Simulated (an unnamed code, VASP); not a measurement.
**Two plane-wave programs on CdSe**

```
Cd Se
1.0
     4.29850    0.01075    0.00000
    -2.13994    3.71724    0.00000
     0.00000    0.00000    7.01520
Cd Se
2 2
Cartesian
  2.1524 1.2462 0.0000
  0.0062 2.4817 3.5076
  2.1524 1.2462 2.6307
  0.0062 2.4817 6.1383
```

Change from the starting cell: strain +0.0050 x Voigt [0, 0, 0, 0, 0, 1], atoms carried along.

Alike in both runs: task single point; functional r2SCAN; k mesh 6 × 6 × 4; occupations gaussian, width 0.05 eV; no spin polarisation.

```csv
,VASP,unnamed code
version,VASP 6.6.1,unnamed code
potentials or method,"VASP PAW PBE potentials, release 64 (Cd, Se)","scalar-relativistic, plane waves, PAW"
plane-wave cutoff (eV),520,500
valence electrons in the cell,36,72
```

|  | VASP | unnamed code | unnamed code less VASP |
| --- | --- | --- | --- |
| gap on the k mesh at the Fermi level (eV) | 1.15 | 1.16 | +0.010 |
| least direct gap on the mesh (eV) | 1.15 | 1.16 | +0.010 |
| pressure (GPa) | 1.8 | 1.5 | -0.28 |
| traceless stress, the component that is largest in VASP (GPa) | -0.18 | -0.18 | +0.003 |
| rms of the force components (eV/Å) | 0.022 | 0.022 | -0.0003 |

VASP's potentials were made for PBE, not for r2SCAN. Atom by atom the forces differ by 0.001 eV/Å (rms over components). The functional is the same, so the differences come from potentials, cutoffs and numerics. VASP's potentials hold 36 valence electrons a cell and the unnamed code's 72, so a difference there can come from the potentials and not from the codes.

Cost of the runs:

- unnamed code: 66 s of wall time on 1 thread of an Arm Neoverse V1, started by `dft run input.yaml --threads 1 --pin off --max-ram 2560MiB --backend cpu --events-out ev --progress --plain --runs-dir out`.

Each time is that of a single run on a host shared with other jobs, which can slow it. A time includes anything else that the run computed. The unnamed code was a development build. These times show the scale of the cost.
